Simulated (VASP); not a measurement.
Set up this calculation in VASP 6.6.1, as the native input.

```
Task                   : single point
Functional             : PBE
Potentials or basis    : VASP PAW PBE potentials, release 64 (Mg, C)
Cutoff                 : 600 eV
k mesh                 : 6 × 6 × 4
Occupations            : gaussian, width 0.1 eV
Spin                   : no spin polarisation
Dipole correction      : no
Further INCAR settings : ALGO = Normal; EDIFF = 1e-06; NBANDS = 20
```

The structure of Mg3C lies in POSCAR:

```
Mg3C
1.0
    5.8773580868      0.0000000000      0.0000000000
   -2.9386790434      5.0899414103      0.0000000000
    0.0000000000      0.0000000000      5.7220945023
Mg C
6 2
Direct
    0.2600000000      0.0000000000      0.2500000000
    0.2600000000      0.2600000000      0.7500000000
    0.0000000000      0.2600000000      0.2500000000
    0.7400000000      0.0000000000      0.7500000000
    0.7400000000      0.7400000000      0.2500000000
    0.0000000000      0.7400000000      0.7500000000
    0.0000000000      0.0000000000      0.0000000000
    0.0000000000      0.0000000000      0.5000000000
```

These files were run (other wordings do the same):

INCAR

```
SYSTEM = Mg3C
PREC = Accurate
ENCUT = 600
EDIFF = 1E-6
ISMEAR = 0
SIGMA = 0.1
LREAL = .False.
LASPH = .True.
NELM = 120
ALGO = Normal
ISIF = 2
LWAVE = .False.
LCHARG = .False.
GGA = PE
NBANDS = 20
GGA_COMPAT = .False.
```

KPOINTS

```
Automatic mesh
0
Gamma
  6 6 4
  0 0 0
```

Potentials or basis: VASP PAW PBE potentials, release 64 (Mg, C).

Command:

```bash
$ cat potpaw_PBE.64/Mg/POTCAR potpaw_PBE.64/C/POTCAR > POTCAR
$ mpirun -np 1 vasp_std > vasp.out
```

Results of the run:

```yaml
Pressure: 5.5 GPa
Largest_force: 1.944 eV/Å
Band_gap_on_the_k_mesh: zero (bands 10 and 11 overlap by 0.61 eV)
```

Caveat: the cell stands under pressure; forces of over 1 eV/Å act on the atoms, so gaps and moduli don't describe the material at rest.

It took 94 s on 1 thread of Intel Xeon 8481C (shared host), peak memory 0.36 GiB.
